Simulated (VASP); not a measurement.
Crystal: Sn2Te3O.

```
Sn Te O
1.0
    -2.96654    2.96654    5.77191
     2.96654   -2.96654    5.77191
     2.96654    2.96654   -5.77191
Sn Te O
2 3 1
Direct
  0.75000 0.25000 0.50000
  0.25000 0.75000 0.50000
  0.66575 0.66575 0.00000
  0.33425 0.33425 0.00000
  0.00000 0.00000 0.00000
  0.50000 0.50000 0.00000
```

The cell was generated, and may not be a known phase.

* Program: VASP 6.6.1
* Task: relaxation of cell and atoms
* Functional: PBE
* Potentials or basis: VASP PAW PBE potentials, release 64 (Sn_d, Te, O)
* Cutoff: 600 eV
* k mesh: 4 × 4 × 4
* Occupations: gaussian, width 0.1 eV
* Spin: no spin polarisation

At the start: pressure -0.2 GPa; volume 33.86 Å³/atom.

Problem. How do energy, volume and symmetry change on relaxing?

Solution. Over 12 steps the energy falls by 109.5 meV/atom and the volume is 32.05 Å³/atom (-5.3 %); space group I4/mmm (No. 139, to 0.1 Å) before and after.

Step by step:
```csv
step,energy change (eV),largest force (eV/Å),pressure (GPa),volume (Å³)
1,0.0000,1.5685,-0.16,203.18
2,-0.1543,0.3272,-1.20,202.18
3,-0.1766,0.3729,-1.66,201.47
4,-0.2590,0.3688,-1.42,199.31
5,-0.4747,0.3397,-0.48,192.76
6,-0.5106,0.6244,2.76,179.34
7,-0.5895,0.2704,0.74,186.83
8,-0.5982,0.3149,1.23,184.73
9,-0.6327,0.1440,0.89,187.05
10,-0.6537,0.1234,0.47,190.53
11,-0.6538,0.1378,0.45,190.70
12,-0.6570,0.0110,0.02,192.33
```

Final structure:
```
Sn Te O
1.0
    -3.06392    3.06392    5.12184
     3.06392   -3.06392    5.12184
     3.06392    3.06392   -5.12184
Sn Te O
2 3 1
Direct
  0.75000 0.25000 0.50000
  0.25000 0.75000 0.50000
  0.69354 0.69354 0.00000
  0.30646 0.30646 0.00000
  0.00000 0.00000 0.00000
  0.50000 0.50000 0.00000
```

The PBE cell relaxation behind this (6 atoms in its input) took 33 min (wall time) on one MPI rank of Intel Xeon Platinum 8259CL (Skylake/Cascade Lake). The command was `mpirun -np 1 vasp_std > vasp.out`. The host was shared, so the time is rough.
